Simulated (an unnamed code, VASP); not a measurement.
Two plane-wave programs on Bi2Se3

File INCAR:

```
PREC = Accurate
ENCUT = 500
EDIFF = 1E-6
ISMEAR = 0
SIGMA = 0.03
LREAL = F
LASPH = T
NELM = 120
ALGO = Normal
ISIF = 2
LWAVE = F
LCHARG = F
GGA = PS
NBANDS = 32
GGA_COMPAT = F
```

File KPOINTS:

```
regular mesh
0
Gamma
  12 12 12
```

POSCAR

```
Bi2Se3
1.0
    2.1684289713      1.2519430503      9.5399067001
   -2.1684289713      1.2519430503      9.5399067001
    0.0000000000     -2.5038861007      9.5399067001
Bi Se
2 3
Direct
    0.4002583896      0.4002583896      0.4002583896
    0.5997416104      0.5997416104      0.5997416104
    0.0000000000      0.0000000000      0.0000000000
    0.2116390873      0.2116390873      0.2116390873
    0.7883609127      0.7883609127      0.7883609127
```

Input for the unnamed code:

```yaml
crystal:
  lattice:
    - [2.1684289713, 1.2519430503, 9.5399067001]
    - [-2.1684289713, 1.2519430503, 9.5399067001]
    - [0.0, -2.5038861007, 9.5399067001]
  atoms:
    - { symbol: Bi, position: [0.4002583896, 0.4002583896, 0.4002583896] }
    - { symbol: Bi, position: [0.5997416104, 0.5997416104, 0.5997416104] }
    - { symbol: Se, position: [0.0, 0.0, 0.0] }
    - { symbol: Se, position: [0.2116390873, 0.2116390873, 0.2116390873] }
    - { symbol: Se, position: [0.7883609127, 0.7883609127, 0.7883609127] }
basis:
  ecutwfc: 420
kpoints:
  mp_grid: { grid: [12, 12, 12] }
hamiltonian:
  xc: pbesol
scf:
  occupations: { method: gaussian, width: 0.03 }
output:
  forces: true
  stress: true
  eigenvalues: true
```

Change from the starting cell: strain +0.050 along x and y, +0.000 along z, atoms carried along.

Alike in both runs: task single point; functional PBEsol; k mesh 12 × 12 × 12; occupations gaussian, width 0.03 eV; no spin polarisation.

|  | VASP | unnamed code |
| --- | --- | --- |
| version | VASP 6.6.1 | unnamed code |
| potentials or method | VASP PAW PBE potentials, release 64 (Bi_d, Se) | scalar-relativistic, plane waves, PAW |
| plane-wave cutoff (eV) | 500 | 420 |
| valence electrons in the cell | 48 | 78 |

The unnamed code gave:

| Item | Value |
| --- | --- |
| gap on the k mesh at the Fermi level (eV) | 0.06 |
| least direct gap on the mesh (eV) | 0.06 |
| pressure (GPa) | -5.1 |
| traceless stress, the component that is largest in VASP (GPa) | 1.27 |
| rms of the force components (eV/Å) | 0.210 |

Problem. Which values does VASP return?

Solution. gap on the k mesh at the Fermi level (eV): 0.05; least direct gap on the mesh (eV): 0.05; pressure (GPa): -5.1; traceless stress, the component that is largest in VASP (GPa): 1.27; rms of the force components (eV/Å): 0.205.

VASP's potentials were made for PBE, not for PBEsol. Atom by atom the forces differ by 0.005 eV/Å (rms over components). The functional is the same, so the differences come from potentials, cutoffs and numerics. VASP's potentials hold 48 valence electrons a cell and the unnamed code's 78, so a difference there can come from the potentials and not from the codes.

Neither program's run includes spin-orbit coupling.

Run times:

- unnamed code: 34 s of wall time on 2 threads of an Intel Xeon Platinum 8259CL (Skylake/Cascade Lake), started by `dft run input.yaml --threads 2 --pin off --max-ram 5120MiB --backend cpu --events-out ev --progress --plain --runs-dir out`.

Each time is that of a single run on a shared host, so it is rough. A run may also have computed things that aren't shown. The unnamed code was a development build.
